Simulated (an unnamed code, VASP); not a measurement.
## Two plane-wave programs on Ca3Pb2

INCAR

```
PREC = Accurate ; ENCUT = 600
EDIFF = 1E-6 ; ISMEAR = 0
SIGMA = 0.1 ; LREAL = False
LASPH = True ; NELM = 100
ALGO = Normal ; ISIF = 3
LWAVE = False ; LCHARG = False
GGA = PE ; IBRION = 2
NSW = 90 ; EDIFFG = -0.04
```

KPOINTS

```
Automatic mesh
0
Gamma
  4 4 4
```

POSCAR

```
Ca3Pb2
1.0
    5.0689488000      0.0000000000      0.0000000000
    0.0000000000      5.0689488000      0.0000000000
    0.0000000000      0.0000000000      5.0689488000
Ca Pb
3 2
Direct
    0.5000000000      0.0000000000      0.0000000000
    0.0000000000      0.5000000000      0.0000000000
    0.0000000000      0.0000000000      0.5000000000
    0.0000000000      0.0000000000      0.0000000000
    0.5000000000      0.5000000000      0.5000000000
```

Input for the unnamed code:

```yaml
crystal:
  lattice:
    - [5.0689488, 0.0, 0.0]
    - [0.0, 5.0689488, 0.0]
    - [0.0, 0.0, 5.0689488]
  atoms:
    - { symbol: Ca, position: [0.5, 0.0, 0.0] }
    - { symbol: Ca, position: [0.0, 0.5, 0.0] }
    - { symbol: Ca, position: [0.0, 0.0, 0.5] }
    - { symbol: Pb, position: [0.0, 0.0, 0.0] }
    - { symbol: Pb, position: [0.5, 0.5, 0.5] }
basis:
  ecutwfc: 420
kpoints:
  mp_grid: { grid: [4, 4, 4] }
hamiltonian:
  xc: pbe
scf:
  occupations: { method: gaussian, width: 0.1 }
  lower_state_search: "off"
output:
  forces: true
  stress: true
  eigenvalues: true
relax:
  adjacent_minimum: "off"
  f_tol: 0.04
  max_steps: 70
  cell: { stress_tol: 0.4 }
```

Alike in both runs: task relaxation of cell and atoms; functional PBE; k mesh 4 × 4 × 4; occupations gaussian, width 0.1 eV; no spin polarisation.

|  | VASP | unnamed code |
| --- | --- | --- |
| version | VASP 6.6.1 | unnamed code |
| potentials or method | VASP PAW PBE potentials, release 64 (Ca_sv, Pb_d), cutoff 600 eV | scalar-relativistic, plane waves, PAW |
| valence electrons in the cell | 58 | 58 |

```csv
,VASP,unnamed code,unnamed code less VASP
"gap on the k mesh at the Fermi level, each at its own relaxed structure (eV)",none,none,-
relaxed volume (Å³/atom),42.25,41.72,-0.532
relaxed length of the cell vector where the two differ most in proportion (Å),5.956,5.931,-0.0251
```

A gap of «none» marks a metal or a gap that the smearing closes.

Neither program's run includes spin-orbit coupling. Noted on VASP's run: the volume moved by over 15 %.

How long it took:

- unnamed code: 25 s of wall time on 1 thread of an Arm Neoverse V2, started by `dft run input.yaml --threads 1 --pin off --max-ram 2048MiB --backend cpu --events-out ev --progress --plain --runs-dir out`.

Each time is that of a single run on a shared host, so it is rough. The unnamed code's time covers its whole relaxation, of 8 steps. The unnamed code was a development build. These times show the scale of the cost.
